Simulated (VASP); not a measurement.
A run of VASP 6.6.1 is set up as follows.

File INCAR:

```
ALGO = Fast
EDIFF = 1E-7
ENCUT = 520
GGA = PS
ISIF = 2
ISMEAR = 0
LASPH = True
LCHARG = False
LREAL = False
LWAVE = False
NBANDS = 24
NELM = 100
PREC = Accurate
SIGMA = 0.15
```

File KPOINTS:

```
k-points
0
Gamma
  14 14 14
```

Contents of POSCAR:

```
AlNi3
1.0
    0.1389242359      2.8990083939      2.8990083939
    2.8990083939      0.1389242359      2.8990083939
    2.8990083939      2.8990083939      0.1389242359
Al Ni
1 3
Direct
    0.5000000000      0.5000000000      0.5000000000
    0.2500000000      0.2500000000      0.2500000000
    0.0000000000      0.0000000000      0.0000000000
    0.7500000000      0.7500000000      0.7500000000
```

Potentials or basis: VASP PAW PBE potentials, release 64 (Al, Ni).

Command:

```bash
$ cat potpaw_PBE.64/Al/POTCAR potpaw_PBE.64/Ni/POTCAR > POTCAR
$ mpirun -np 1 vasp_std > vasp.out
```

**Question.** What does it give for the largest force?

**Answer.** 0.060 eV/Å.

**Question.** What does it give for the band gap on the k mesh?

**Answer.** Zero (an odd number of electrons rules out a gap without spin polarisation).

Stress tensor (GPa, compression positive):
```
-4.64 -5.76 -5.76
-5.76 -4.64 -5.76
-5.76 -5.76 -4.64
```

Caveat: the cell stands under tension; the PAW data sets were made with another functional, which shifts forces and pressure a little. Spin polarisation is off, so any magnetic state and its effect on volume and gap are missing.

Timing: the PBEsol single point behind this (4 atoms in its input) took 15 min of wall time on one MPI rank of virtual AMD Turin. The host was shared with other jobs, which can slow a run.
